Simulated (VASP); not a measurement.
Wanted: the native input for a VASP 6.6.1 run.

| Item | Value |
| --- | --- |
| Task | single point |
| Functional | HSE06 |
| Potentials or basis | VASP PAW PBE potentials, release 64 (Co, Al) |
| Cutoff | 520 eV |
| k mesh | 4 × 4 × 4 |
| Occupations | fermi-dirac, width 0.1 eV |
| Spin | no spin polarisation |
| Dipole correction | no |
| Grid for exact exchange (PRECFOCK) | Normal |
| Further INCAR settings | ALGO = Normal; EDIFF = 1e-06; NBANDS = 13 |
| Share of exact exchange | 0.25 |
| Screening parameter | 0.2079 1/Å |

Crystal: AlCo (CsCl type).

```
Co Al
1.0
     2.85947    0.00000    0.00000
     0.00000    2.85947    0.00000
     0.00000    0.00000    2.85947
Co Al
1 1
Direct
  0.00000 0.00000 0.00000
  0.50000 0.50000 0.50000
```

The input as run:

POSCAR

```
AlCo
1.0
    2.8594685081      0.0000000000      0.0000000000
    0.0000000000      2.8594685081      0.0000000000
    0.0000000000      0.0000000000      2.8594685081
Co Al
1 1
Direct
    0.0000000000      0.0000000000      0.0000000000
    0.5000000000      0.5000000000      0.5000000000
```

INCAR.step1

```
PREC = Accurate
ENCUT = 520
EDIFF = 1E-5
ISMEAR = -1
SIGMA = 0.1
LREAL = False
LASPH = True
NELM = 120
ALGO = Normal
ISIF = 2
LWAVE = True
LCHARG = False
GGA = PE
NBANDS = 13
GGA_COMPAT = False
```

INCAR.step2

```
PREC = Accurate
ENCUT = 520
EDIFF = 1E-6
ISMEAR = -1
SIGMA = 0.1
LREAL = False
LASPH = True
NELM = 120
ALGO = Normal
ISIF = 2
LWAVE = False
LCHARG = False
GGA = PE
LHFCALC = True
HFSCREEN = 0.2079
PRECFOCK = Normal
ISTART = 1
NBANDS = 13
GGA_COMPAT = False
```

KPOINTS

```
Automatic mesh
0
Gamma
  4 4 4
```

Potentials or basis: VASP PAW PBE potentials, release 64 (Co, Al).

Run with:

```sh
$ cat potpaw_PBE.64/Co/POTCAR potpaw_PBE.64/Al/POTCAR > POTCAR
$ cp INCAR.step1 INCAR
$ mpirun -np 1 vasp_std > vasp.out
$ cp INCAR.step2 INCAR
$ mpirun -np 1 vasp_std > vasp.out
```

Results of the run:

| Item | Value |
| --- | --- |
| Pressure | -8.3 GPa |
| Band gap on the k mesh | zero (bands 6 and 7 overlap by 2.59 eV) |

Caveat: the k points lie up to 0.55 Å⁻¹ apart, too coarse for converged energies and pressures of a metal; the PAW data sets were made with another functional, which shifts forces and pressure a little; the run has no spin polarisation.

It took 5.9 min on 1 thread of Intel Xeon 8259CL (shared host), peak memory 0.24 GiB.
